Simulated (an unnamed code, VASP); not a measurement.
## Two plane-wave programs on AlPt

```xyz
8
Lattice="4.8789 0.0000 0.0000 0.0000 4.8789 0.0000 0.0000 0.0000 4.8789" Properties=species:S:1:pos:R:3 pbc="T T T"
Pt    4.1224    3.1960    1.6829
Pt    3.1960    1.6829    4.1224
Pt    1.6829    4.1224    3.1960
Pt    0.7565    0.7565    0.7565
Al    0.7610    1.6785    3.2004
Al    1.6785    3.2004    0.7610
Al    3.2004    0.7610    1.6785
Al    4.1180    4.1180    4.1180
```

Alike in both runs: task single point; functional PBEsol; k mesh 6 × 6 × 6; occupations fermi-dirac, width 0.05 eV; no spin polarisation.

|  | VASP | unnamed code |
| --- | --- | --- |
| version | VASP 6.6.1 | unnamed code |
| potentials or method | VASP PAW PBE potentials, release 64 (Pt, Al) | unnamed-code PAW |
| plane-wave cutoff (eV) | 520 | 420 |
| valence electrons in the cell | 52 | 84 |

The unnamed code gave:

- gap on the k mesh at the Fermi level (eV): none
- pressure (GPa): -1.2
- rms of the force components (eV/Å): 0.023

Problem. What did VASP give for the same quantities?

Solution. gap on the k mesh at the Fermi level (eV): none; pressure (GPa): -1.3; rms of the force components (eV/Å): 0.021.

VASP's potentials were made for PBE, not for PBEsol. Atom by atom the forces differ by 0.002 eV/Å (rms over components). A gap of «none» marks a metal or a gap that the smearing closes. The functional is the same, so the differences come from potentials, cutoffs and numerics. VASP's potentials hold 52 valence electrons a cell and the unnamed code's 84, so a difference there can come from the potentials and not from the codes.

Neither program's run includes spin-orbit coupling.

Time and hardware:

|  | VASP | unnamed code |
| --- | --- | --- |
| wall time | not given | 6.3 s |
| run on | 1 core | 4 threads |
| processor | Intel Xeon 6975P-C (Granite Rapids) | AMD EPYC 7R43 (Zen 3) |
| launch command | `mpirun -np 1 vasp_std > vasp.out` | `dft run input.yaml --threads 4 --pin off --max-ram 11264MiB --backend cpu --events-out ev --progress --plain --runs-dir out` |

Each time is that of a single run on a shared host, so it is rough. A time includes anything else that the run computed. The unnamed code was a development build. These times show the scale of the cost.
